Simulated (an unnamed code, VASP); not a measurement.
Two plane-wave programs on Bi

```
Bi
1.0
    -1.83174    1.83174    2.29206
     1.83174   -1.83174    2.29206
     1.83174    1.83174   -2.29206
Bi
1
Direct
  0.00000 0.00000 0.00000
```

Alike in both runs: task single point; functional PBEsol; dispersion D3(BJ); k mesh 18 × 18 × 18; occupations gaussian, width 0.15 eV; no spin polarisation.

```csv
,VASP,unnamed code
version,VASP 6.6.1,unnamed code
potentials or method,"VASP PAW PBE potentials, release 64 (Bi_d)","scalar-relativistic, plane waves, PAW"
plane-wave cutoff (eV),520,420
valence electrons in the cell,15,15
```

```tsv
	VASP	unnamed code	unnamed code less VASP
gap on the k mesh at the Fermi level (eV)	none	none	-
pressure (GPa)	-4.0	-4.0	+0.03
traceless stress, the component that is largest in VASP (GPa)	-1.19	-1.19	-0.003
```

VASP's potentials were made for PBE, not for PBEsol. A gap of «none» marks a metal or a gap that the smearing closes.

Neither program's run includes spin-orbit coupling.

How long it took:

|  | VASP | unnamed code |
| --- | --- | --- |
| wall time | not given | 14 s |
| run on | 1 core | 1 thread |
| processor | Intel Xeon Platinum 8375C (Ice Lake) | Arm Neoverse N1 |
| launch command | `mpirun -np 1 vasp_std > vasp.out` | `dft run input.yaml --threads 1 --pin off --max-ram 2048MiB --backend cpu --events-out ev --progress --plain --runs-dir out` |

Each run was timed once on a host shared with other jobs, which can slow it. A run may also have computed things that aren't shown. The unnamed code was a development build. These times show the scale of the cost.
